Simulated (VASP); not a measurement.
Input of a VASP 6.6.1 run:

File INCAR:

```
PREC = Accurate ; ENCUT = 520
EDIFF = 1E-8 ; ISMEAR = -1
SIGMA = 0.15 ; LREAL = F
LASPH = T ; NELM = 120
ALGO = Normal ; ISIF = 2
LWAVE = F ; LCHARG = F
GGA = PS ; LEFG = T
NBANDS = 39 ; GGA_COMPAT = F
```

File KPOINTS:

```
Automatic mesh
0
Gamma
  10 10 10
```

File POSCAR:

```
GaRh3C
1.0
    3.9947695408      0.0000000000      0.0000000000
    0.0000000000      3.9947695408      0.0000000000
    0.0000000000      0.0000000000      3.9947695408
Ga Rh C
1 3 1
Direct
    0.0000000000      0.0000000000      0.0000000000
    0.0000000000      0.5000000000      0.5000000000
    0.5000000000      0.0000000000      0.5000000000
    0.5000000000      0.5000000000      0.0000000000
    0.5000000000      0.5000000000      0.5000000000
```

Potentials or basis: VASP PAW PBE potentials, release 64 (Ga_d, Rh_pv, C).

Command:

```console
$ cat potpaw_PBE.64/Ga_d/POTCAR potpaw_PBE.64/Rh_pv/POTCAR potpaw_PBE.64/C/POTCAR > POTCAR
$ mpirun -np 1 vasp_std > vasp.out
```

Question: Estimate the pressure.

Answer: 0.1 GPa.

Question: What does it give for the band gap on the k mesh?

Answer: Zero (bands 31 and 32 overlap by 0.18 eV).

Electric field gradients, principal values (V/Å²):
| atom | least | middle | greatest (by size) |
| --- | --- | --- | --- |
| 1 Ga | 0.000 | 0.000 | 0.000 |
| 2 Rh | 37.936 | 37.936 | -75.871 |
| 3 Rh | 37.936 | 37.936 | -75.871 |
| 4 Rh | 37.936 | 37.936 | -75.871 |
| 5 C | 0.000 | 0.000 | 0.000 |

Caveat: without QUAD_EFG the Cq values of the log hold for a quadrupole moment of 1 mb, not for the nuclei; the PAW data sets were made with another functional, which shifts forces and pressure a little.

Run time: the VASP run behind this (5 atoms in its input) took 2.6 min on one MPI rank of Intel Xeon (Emerald Rapids). The host was shared with other jobs, which can slow a run.
